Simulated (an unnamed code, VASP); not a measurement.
## One calculation of AlFe3H, two programs

The input POSCAR:

```
AlFe3H
1.0
    3.6995535300      0.0000000000      0.0000000000
    0.0000000000      3.6995535300      0.0000000000
    0.0000000000      0.0000000000      3.6995535300
Al Fe H
1 3 1
Direct
    0.5000000000      0.5000000000      0.5000000000
    0.5000000000      0.0000000000      0.0000000000
    0.0000000000      0.5000000000      0.0000000000
    0.0000000000      0.0000000000      0.5000000000
    0.0000000000      0.0000000000      0.0000000000
```

File INCAR.step1:

```
PREC     = Accurate       # precision mode
ENCUT    = 520            # plane-wave cutoff, eV
ISMEAR   = 0              # smearing method
SIGMA    = 0.1            # smearing width, eV
LREAL    = F              # projectors in reciprocal space
LASPH    = T              # aspherical terms in the spheres
NELM     = 150            # most SCF steps
ISPIN    = 2              # spin polarisation
MAGMOM   = 0 4 4 4 0      # initial moments
LMAXMIX  = 4              # l up to which the mixer works
NBANDS   = 26             # bands
GGA      = PE             # functional
ALGO     = Normal         # electronic algorithm
EDIFF    = 1E-4           # SCF threshold, eV
LWAVE    = T              # write WAVECAR
LCHARG   = F              # write CHGCAR
```

Contents of INCAR.step2:

```
PREC     = Accurate       # precision mode
ENCUT    = 520            # plane-wave cutoff, eV
EDIFF    = 1E-6           # SCF threshold, eV
ISMEAR   = 0              # smearing method
SIGMA    = 0.1            # smearing width, eV
LREAL    = F              # projectors in reciprocal space
LASPH    = T              # aspherical terms in the spheres
NELM     = 150            # most SCF steps
ALGO     = Normal         # electronic algorithm
ISIF     = 2              # what is computed and relaxed
LWAVE    = F              # write WAVECAR
LCHARG   = F              # write CHGCAR
ISPIN    = 2              # spin polarisation
MAGMOM   = 0 4 4 4 0      # initial moments
LORBIT   = 11             # projections on sites
LMAXMIX  = 4              # l up to which the mixer works
METAGGA  = R2SCAN         # meta-GGA
LMIXTAU  = T            
NBANDS   = 26             # bands
ISTART   = 1
```

KPOINTS

```
regular mesh
0
Gamma
  10 10 10
```

Input for the unnamed code:

```yaml
crystal:
  lattice:
    - [3.69955353, 0.0, 0.0]
    - [0.0, 3.69955353, 0.0]
    - [0.0, 0.0, 3.69955353]
  atoms:
    - { symbol: Al, position: [0.5, 0.5, 0.5] }
    - { symbol: Fe, position: [0.5, 0.0, 0.0], spin: 4.0 }
    - { symbol: Fe, position: [0.0, 0.5, 0.0], spin: 4.0 }
    - { symbol: Fe, position: [0.0, 0.0, 0.5], spin: 4.0 }
    - { symbol: H, position: [0.0, 0.0, 0.0] }
basis:
  ecutwfc: 500
kpoints:
  mp_grid: { grid: [10, 10, 10] }
hamiltonian:
  xc: r2scan
scf:
  occupations: { method: gaussian, width: 0.1 }
  lower_state_search: "off"
output:
  forces: true
  stress: true
  eigenvalues: true
  populations: true
magnetization:
  spin_polarized: true
```

Alike in both runs: task single point; functional r2SCAN; k mesh 10 × 10 × 10; occupations gaussian, width 0.1 eV; collinear spin.

|  | VASP | unnamed code |
| --- | --- | --- |
| version | VASP 6.6.1 | unnamed code |
| potentials or method | VASP PAW PBE potentials, release 64 (Al, Fe, H), cutoff 520 eV | scalar-relativistic, plane waves, PAW |
| valence electrons in the cell | 28 | 52 |

```tsv
	VASP	unnamed code	unnamed code less VASP
gap on the k mesh at the Fermi level (eV)	none	none	-
pressure (GPa)	0.7	0.9	+0.19
net moment per atom (μB)	1.47	1.48	+0.004
size of the moment on the site where the two differ most (μB)	2.58	2.38	-0.201
```

VASP's potentials were made for PBE, not for r2SCAN. Site moments also hang on the region over which each program counts them. A gap of «none» marks a metal or a gap that the smearing closes. VASP's potentials hold 28 valence electrons a cell and the unnamed code's 52, so a difference there can come from the potentials and not from the codes. The unnamed code's warnings: stability check not made.

How long it took:

|  | unnamed code | VASP |
| --- | --- | --- |
| wall time | 34 s | not given |
| run on | 1 thread | 1 core |
| processor | AMD EPYC 7B13 (Zen 3) | Intel Xeon 8259CL |
| launch command | `dft run input.yaml --threads 1 --pin off --max-ram 2560MiB --backend cpu --events-out ev --progress --plain --runs-dir out` | `mpirun -np 1 vasp_std > vasp.out` |

Each run was timed once on a shared host, so it is rough. A run may also have computed things that aren't shown. The unnamed code was a development build. These times show the scale of the cost.
